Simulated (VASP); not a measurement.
Ta2Ga:

```
CELL_PARAMETERS angstrom
-1.71069 1.71069 4.19655
1.71069 -1.71069 4.19655
1.71069 1.71069 -4.19655
ATOMIC_POSITIONS crystal
Ta 0.66500 0.66500 0.00000
Ta 0.33500 0.33500 0.00000
Ga 0.00000 0.00000 0.00000
```

* Program: VASP 6.6.1
* Task: relaxation of cell and atoms
* Functional: PBE
* Potentials or basis: VASP PAW PBE potentials, release 64 (Ta_pv, Ga_d)
* Cutoff: 600 eV
* k mesh: 8 × 8 × 8
* Occupations: gaussian, width 0.1 eV
* Spin: no spin polarisation

At the start: pressure 11.5 GPa; volume 16.37 Å³/atom.

Problem. How do energy, volume and symmetry change on relaxing?

Solution. Over 5 steps the energy falls by 46.8 meV/atom and the volume is 17.31 Å³/atom (+5.7 %); space group I4/mmm (No. 139, to 0.1 Å) before and after.

The path:
| step | energy change (eV) | largest force (eV/Å) | pressure (GPa) | volume (Å³) |
| --- | --- | --- | --- | --- |
| 1 | 0.0000 | 0.0367 | 11.51 | 49.12 |
| 2 | 0.1784 | 0.2976 | -15.45 | 57.92 |
| 3 | -0.1273 | 0.0858 | -1.29 | 52.39 |
| 4 | -0.1274 | 0.0827 | -0.96 | 52.29 |
| 5 | -0.1405 | 0.0260 | 0.06 | 51.93 |

Final structure:
```
CELL_PARAMETERS angstrom
-1.71839 1.71839 4.39629
1.71839 -1.71839 4.39629
1.71839 1.71839 -4.39629
ATOMIC_POSITIONS crystal
Ta 0.66530 0.66530 0.00000
Ta 0.33470 0.33470 0.00000
Ga 0.00000 0.00000 0.00000
```

Run time: the PBE cell relaxation behind this (3 atoms in its input) took 6.1 min of wall time on one MPI rank of Intel Xeon Platinum 8559C (Emerald Rapids). Command: `mpirun -np 1 vasp_std > vasp.out`. The host was shared with other jobs, which can slow a run.
